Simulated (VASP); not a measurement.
Wanted: the native input for a VASP 6.6.1 run.

```
Task                   : single point
Functional             : PBEsol
Potentials or basis    : VASP PAW PBE potentials, release 64 (Fe)
Cutoff                 : 600 eV
k mesh                 : 13 × 13 × 13
Occupations            : gaussian, width 0.1 eV
Spin                   : collinear spin, ferromagnetic start
Starting moments       : [0.4] μB
Dipole correction      : no
Further INCAR settings : ALGO = Normal; EDIFF = 1e-06; NBANDS = 14
```

The structure of Fe lies in POSCAR:

```
Fe
1.0
   -1.4460000000      1.4460000000      1.4460000000
    1.4460000000     -1.4460000000      1.4460000000
    1.4460000000      1.4460000000     -1.4460000000
Fe
1
Direct
    0.0000000000      0.0000000000      0.0000000000
```

One way to write it, as run:

INCAR

```
SYSTEM = Fe
ALGO = Normal
EDIFF = 1E-6
ENCUT = 600
GGA = PS
GGA_COMPAT = .False.
ISIF = 2
ISMEAR = 0
ISPIN = 2
LASPH = .True.
LCHARG = .True.
LELF = .True.
LMAXMIX = 4
LORBIT = 11
LREAL = .False.
LVHAR = .True.
LWAVE = .False.
MAGMOM = 0.4
NBANDS = 14
NELM = 200
PREC = Accurate
SIGMA = 0.1
```

KPOINTS

```
k-points
0
Gamma
  13 13 13
  0 0 0
```

Potentials or basis: VASP PAW PBE potentials, release 64 (Fe).

The run is started by

```sh
$ cat potpaw_PBE.64/Fe/POTCAR > POTCAR
$ mpirun -np 1 vasp_std > vasp.out
```

Results of the run:

```json
{
 "Pressure": "-18.1 GPa",
 "Net moment": "2.31 μB per cell",
 "Site moments": "Fe +2.31 μB",
 "Valence electrons inside the program's atomic spheres": "Fe 7.15"
}
```

Caveat: the cell stands under tension; the PAW data sets were made with another functional, which shifts forces and pressure a little.

Run time: 29 s on 1 thread of Intel Xeon 8481C (shared host), peak memory 0.15 GiB.
